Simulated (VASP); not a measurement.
Input of a VASP 6.6.1 run:

File INCAR:

```
SYSTEM = Ni
PREC     = Accurate       ! precision mode
ENCUT    = 520            ! plane-wave cutoff, eV
EDIFF    = 1E-6           ! SCF threshold, eV
ISMEAR   = -1             ! smearing method
SIGMA    = 0.05           ! smearing width, eV
LREAL    = .FALSE.        ! projectors in reciprocal space
LASPH    = .TRUE.         ! aspherical terms in the spheres
NELM     = 150            ! most SCF steps
ALGO     = Normal         ! electronic algorithm
ISIF     = 2              ! what is computed and relaxed
LWAVE    = .FALSE.        ! write WAVECAR
LCHARG   = .FALSE.        ! write CHGCAR
ISPIN    = 2              ! spin polarisation
MAGMOM   = 1 1 1 1        ! initial moments
LORBIT   = 11             ! projections on sites
LMAXMIX  = 4              ! l up to which the mixer works
LDIPOL   = .TRUE.       
IDIPOL   = 3            
DIPOL    = 0.5 0.5 0.500
GGA      = PE             ! functional
NBANDS   = 32             ! bands
```

The input KPOINTS:

```
Automatic mesh
0
G
  19 19 1
  0 0 0
```

Contents of POSCAR:

```
Ni
1.0
    2.4880368655      0.0000000000      0.0000000000
   -1.2440184327      2.1547031311      0.0000000000
    0.0000000000      0.0000000000     22.0944000000
Ni
4
Direct
    0.0000000000      0.0000000000      0.3634997658
    0.3333333333      0.6666666667      0.4542488213
    0.6666666667      0.3333333333      0.5457515064
    0.0000000000      0.0000000000      0.6364999059
```

Potentials or basis: VASP PAW PBE potentials, release 64 (Ni).

The run is started by

```bash
$ cat potpaw_PBE.64/Ni/POTCAR > POTCAR
$ mpirun -np 1 vasp_std > vasp.out
```

Task: What does it give for the site moments?

Result: Ni +0.67, +0.68 (each value once) μB.

Task: Estimate the net moment.

Result: 2.63 μB per cell.

Time and hardware: a run of the PBE single point behind this (4 atoms in its input) took 9 min (wall time) on one MPI rank of Intel Xeon Platinum 8375C (Ice Lake). The host was shared, so the time is rough.
